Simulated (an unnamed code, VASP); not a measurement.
Nb4N: VASP beside the unnamed code

The input INCAR:

```
SYSTEM = Nb4N
ALGO = Fast
DIPOL = 0.5 0.5 0.340
EDIFF = 1E-7
ENCUT = 520
GGA = PE
IDIPOL = 3
ISIF = 2
ISMEAR = 0
ISPIN = 2
LASPH = .True.
LCHARG = .False.
LDIPOL = .True.
LMAXMIX = 4
LORBIT = 11
LREAL = .False.
LWAVE = .False.
MAGMOM = 0 0 0 0 3
NBANDS = 40
NELM = 150
PREC = Accurate
SIGMA = 0.1
```

File KPOINTS:

```
k-points
0
Gamma
  8 8 1
  0 0 0
```

POSCAR

```
Nb4N
1.0
    3.3111160015      0.0000000000      0.0000000000
    0.0000000000      3.3111160015      0.0000000000
    0.0000000000      0.0000000000     21.7993006655
Nb N
4 1
Direct
    0.5000000000      0.5000000000      0.1834921249
    0.0000000000      0.0000000000      0.2594375887
    0.5000000000      0.5000000000      0.3336918596
    0.0000000000      0.0000000000      0.4036505941
    0.0000000000      0.0000000000      0.5187919025
```

Input for the unnamed code:

```yaml
crystal:
  lattice:
    - [3.3111160015, 0.0, 0.0]
    - [0.0, 3.3111160015, 0.0]
    - [0.0, 0.0, 21.7993006655]
  atoms:
    - { symbol: Nb, position: [0.5, 0.5, 0.1834921249] }
    - { symbol: Nb, position: [0.0, 0.0, 0.2594375887] }
    - { symbol: Nb, position: [0.5, 0.5, 0.3336918596] }
    - { symbol: Nb, position: [0.0, 0.0, 0.4036505941] }
    - { symbol: "N", position: [0.0, 0.0, 0.5187919025], spin: 3.0 }
basis:
  ecutwfc: 420
kpoints:
  mp_grid: { grid: [8, 8, 1] }
hamiltonian:
  xc: pbe
scf:
  occupations: { method: gaussian, width: 0.1 }
output:
  forces: true
  eigenvalues: true
  populations: true
magnetization:
  spin_polarized: true
efield:
  axis: 3
  dipole_correction: true
  ramp_width: 0.04
```

Alike in both runs: task single point; functional PBE; k mesh 8 × 8 × 1; occupations gaussian, width 0.1 eV; collinear spin.

```csv
,VASP,unnamed code
version,VASP 6.6.1,unnamed code
potentials or method,"VASP PAW PBE potentials, release 64 (Nb_sv, N)","scalar-relativistic, plane waves, PAW"
plane-wave cutoff (eV),520,420
valence electrons in the cell,57,57
```

|  | VASP | unnamed code | unnamed code less VASP |
| --- | --- | --- | --- |
| gap on the k mesh at the Fermi level (eV) | none | none | - |
| rms of the force components (eV/Å) | 0.954 | 0.956 | +0.0020 |
| net moment per atom (μB) | 0.29 | 0.29 | -0.002 |
| size of the moment on the site where the two differ most (μB) | 1.49 | 1.95 | +0.458 |

Site moments also hang on the region over which each program counts them. Atom by atom the forces differ by 0.006 eV/Å (rms over components). A gap of «none» marks a metal or a gap that the smearing closes. The unnamed code's warnings: stability check not made.

How long it took:

|  | VASP | unnamed code |
| --- | --- | --- |
| wall time | not given | 45 s |
| run on | 1 core | 1 thread |
| processor | virtual AMD Turin | Arm Neoverse V1 |
| launch command | `mpirun -np 1 vasp_std > vasp.out` | `dft run input.yaml --threads 1 --pin off --max-ram 3072MiB --backend cpu --events-out ev --progress --plain --runs-dir out` |

Each time is that of a single run on a shared host, so it is rough. A time includes anything else that the run computed. The unnamed code was a development build. These times show the scale of the cost.
